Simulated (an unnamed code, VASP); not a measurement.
# La3In in VASP and in the unnamed code

The input INCAR:

```
SYSTEM = La3In
PREC = Accurate
ENCUT = 500
EDIFF = 1E-6
ISMEAR = 0
SIGMA = 0.1
LREAL = .FALSE.
LASPH = .TRUE.
NELM = 200
ALGO = Normal
ISIF = 2
LWAVE = .FALSE.
LCHARG = .TRUE.
GGA = PS
LELF = .TRUE.
LVHAR = .TRUE.
NBANDS = 31
GGA_COMPAT = .FALSE.
LMAXMIX = 6
```

File KPOINTS:

```
Automatic mesh
0
G
  4 4 4
  0 0 0
```

POSCAR

```
La3In
1.0
    5.1358207980     -0.0133553128     -0.0124044779
   -0.0742606362      5.1383390539      0.0063303143
    0.0140249021     -0.0780054036      5.1943507542
La In
3 1
Direct
    0.0198496169      0.4945291111      0.5003853640
    0.5047849270     -0.0092632841      0.5000242533
    0.4999895454      0.4793965835      0.0119490177
    0.0070508632     -0.0073435887     -0.0020142653
```

Input for the unnamed code:

```yaml
crystal:
  lattice:
    - [5.135820798, -0.0133553128, -0.0124044779]
    - [-0.0742606362, 5.1383390539, 0.0063303143]
    - [0.0140249021, -0.0780054036, 5.1943507542]
  atoms:
    - { symbol: La, position: [0.0198496169, 0.4945291111, 0.500385364] }
    - { symbol: La, position: [0.504784927, -0.0092632841, 0.5000242533] }
    - { symbol: La, position: [0.4999895454, 0.4793965835, 0.0119490177] }
    - { symbol: In, position: [0.0070508632, -0.0073435887, -0.0020142653] }
basis:
  ecutwfc: 420
kpoints:
  mp_grid: { grid: [4, 4, 4] }
hamiltonian:
  xc: pbesol
  pseudopotentials: { kind: paw }
scf:
  occupations: { method: gaussian, width: 0.1 }
output:
  forces: true
  stress: true
  eigenvalues: true
```

Alike in both runs: task single point; functional PBEsol; k mesh 4 × 4 × 4; occupations gaussian, width 0.1 eV; no spin polarisation.

|  | VASP | unnamed code |
| --- | --- | --- |
| version | VASP 6.6.1 | unnamed code |
| potentials or method | VASP PAW PBE potentials, release 64 (La, In_d) | scalar-relativistic, plane waves, PAW |
| plane-wave cutoff (eV) | 500 | 420 |
| valence electrons in the cell | 46 | 46 |

|  | VASP | unnamed code | unnamed code less VASP |
| --- | --- | --- | --- |
| gap on the k mesh at the Fermi level (eV) | none | none | - |
| pressure (GPa) | -3.9 | -3.9 | 0.00 |
| traceless stress, the component that is largest in VASP (GPa) | 0.25 | 0.25 | +0.001 |
| rms of the force components (eV/Å) | 0.122 | 0.118 | -0.0031 |

VASP's potentials were made for PBE, not for PBEsol. Atom by atom the forces differ by 0.003 eV/Å (rms over components). A gap of «none» marks a metal or a gap that the smearing closes.

Neither program's run includes spin-orbit coupling.

How long it took:

- unnamed code: 2.5 s of wall time on 2 threads of an AMD EPYC 9R45 (Zen 5), started by `dft run input.yaml --threads 2 --pin off --max-ram 5120MiB --backend cpu --events-out ev --progress --plain --runs-dir out`.

Each run was timed once on a host shared with other jobs, which can slow it. A time includes anything else that the run computed. The unnamed code was a development build. These times show the scale of the cost.
